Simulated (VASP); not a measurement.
Input of a VASP 6.6.1 run:

Contents of INCAR:

```
SYSTEM = HfB2
PREC = Accurate ; ENCUT = 500
EDIFF = 1E-7 ; ISMEAR = 1
SIGMA = 0.05 ; LREAL = .FALSE.
LASPH = .TRUE. ; NELM = 120
ALGO = Normal ; ISIF = 3
LWAVE = .FALSE. ; LCHARG = .FALSE.
GGA = PE ; IBRION = 2
NSW = 60 ; EDIFFG = -0.01
GGA_COMPAT = .FALSE. ; NELMIN = 4
```

KPOINTS

```
Automatic mesh
0
G
  8 8 7
  0 0 0
```

File POSCAR:

```
HfB2
1.0
    3.1458802998      0.0000000000      0.0000000000
   -1.5729401499      2.7244122569      0.0000000000
    0.0000000000      0.0000000000      3.4854837049
Hf B
1 2
Direct
    0.0000000000      0.0000000000      0.0000000000
    0.3333333333      0.6666666667      0.5000000000
    0.6666666667      0.3333333333      0.5000000000
```

Potentials or basis: VASP PAW PBE potentials, release 64 (Hf_pv, B).

Command:

```sh
$ cat potpaw_PBE.64/Hf_pv/POTCAR potpaw_PBE.64/B/POTCAR > POTCAR
$ mpirun -np 1 vasp_std > vasp.out
```

Question: What does it give for the space group after relaxing (to 0.1 Å)?

Answer: P6/mmm (No. 191).

Question: Estimate the band gap on the k mesh.

Answer: Zero (bands 8 and 9 overlap by 0.35 eV).

Question: Predict the relaxed cell.

Answer: a = 3.144 Å, b = 3.144 Å, c = 3.484 Å, α = 90.00°, β = 90.00°, γ = 120.00°.

Question: Predict the relaxed volume.

Answer: 9.94 Å³/atom.

Final structure:
```cif
data_structure
_symmetry_space_group_name_H-M 'P 1'
_symmetry_Int_Tables_number 1
_cell_length_a 3.1443
_cell_length_b 3.1443
_cell_length_c 3.4835
_cell_angle_alpha 90.000
_cell_angle_beta 90.000
_cell_angle_gamma 120.000
_cell_volume 29.83
loop_
_atom_site_label
_atom_site_type_symbol
_atom_site_fract_x
_atom_site_fract_y
_atom_site_fract_z
_atom_site_occupancy
Hf1 Hf 0.00000 0.00000 0.00000 1
B1 B 0.33333 0.66667 0.50000 1
B2 B 0.66667 0.33333 0.50000 1
```

Caveat: spin-orbit coupling is left out, which moves the levels of the heavy elements.

Time and hardware: the PBE cell relaxation behind this (3 atoms in its input) took 32 s (wall time) on one MPI rank of Intel Xeon 8481C. The host was shared with other jobs, which can slow a run.
